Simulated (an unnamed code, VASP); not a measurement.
**N in VASP and in the unnamed code**

INCAR

```
  PREC = Accurate
  ENCUT = 520
  EDIFF = 1E-6
  ISMEAR = 0
  SIGMA = 0.05
  LREAL = False
  LASPH = True
  NELM = 150
  ALGO = Normal
  ISIF = 2
  LWAVE = False
  LCHARG = False
  ISPIN = 2
  MAGMOM = 3.18 3.18
  LORBIT = 11
  NBANDS = 16
```

File KPOINTS:

```
Automatic mesh
0
Gamma
  12 12 6
```

Contents of POSCAR:

```
N
1.0
    3.6834366744      0.0000000000      0.0000000000
   -1.8417183372      3.1899497332      0.0000000000
    0.0000000000      0.0000000000      5.8016500000
N
2
Direct
    0.3333333333      0.6666666667      0.2500000000
    0.6666666667      0.3333333333      0.7500000000
```

Input for the unnamed code:

```yaml
crystal:
  lattice:
    - [3.6834366744, 0.0, 0.0]
    - [-1.8417183372, 3.1899497332, 0.0]
    - [0.0, 0.0, 5.80165]
  atoms:
    - { symbol: "N", position: [0.3333333333, 0.6666666667, 0.25], spin: 3.18 }
    - { symbol: "N", position: [0.6666666667, 0.3333333333, 0.75], spin: 3.18 }
basis:
  ecutwfc: 420
kpoints:
  mp_grid: { grid: [12, 12, 6] }
hamiltonian:
  xc: lda
scf:
  occupations: { method: gaussian, width: 0.05 }
output:
  forces: true
  stress: true
  eigenvalues: true
  populations: true
magnetization:
  spin_polarized: true
```

Change from the starting cell: strain +0.015 along x and y, -0.015 along z, atoms carried along.

Alike in both runs: task single point; functional LDA; k mesh 12 × 12 × 6; occupations gaussian, width 0.05 eV; collinear spin.

|  | VASP | unnamed code |
| --- | --- | --- |
| version | VASP 6.6.1 | unnamed code |
| potentials or method | VASP PAW LDA potentials, release 64 (N) | scalar-relativistic, plane waves, PAW |
| plane-wave cutoff (eV) | 520 | 420 |
| valence electrons in the cell | 10 | 10 |

The unnamed code gave:

```
gap on the k mesh at the Fermi level (eV)                     : 2.26
least direct gap on the mesh (eV)                             : 2.26
pressure (GPa)                                                : -0.3
net moment per atom (μB)                                      : 3.00
size of the moment on the site where the two differ most (μB) : 2.89
```

Question: Which values does VASP return?

Answer: gap on the k mesh at the Fermi level (eV): 2.13; least direct gap on the mesh (eV): 2.13; pressure (GPa): -0.4; net moment per atom (μB): 3.00; size of the moment on the site where the two differ most (μB): 1.93.

LDA's correlation is that of Perdew and Zunger in VASP and of Perdew and Wang (1992) in the unnamed code. Site moments also hang on the region over which each program counts them.

Time and hardware:

- unnamed code: 6.6 s of wall time on 1 thread of an Arm Neoverse V1, started by `dft run input.yaml --threads 1 --pin off --max-ram 2560MiB --backend cpu --events-out ev --progress --plain --runs-dir out`.

Each run was timed once on a host shared with other jobs, which can slow it. A time includes anything else that the run computed. The unnamed code was a development build. These times show the scale of the cost.
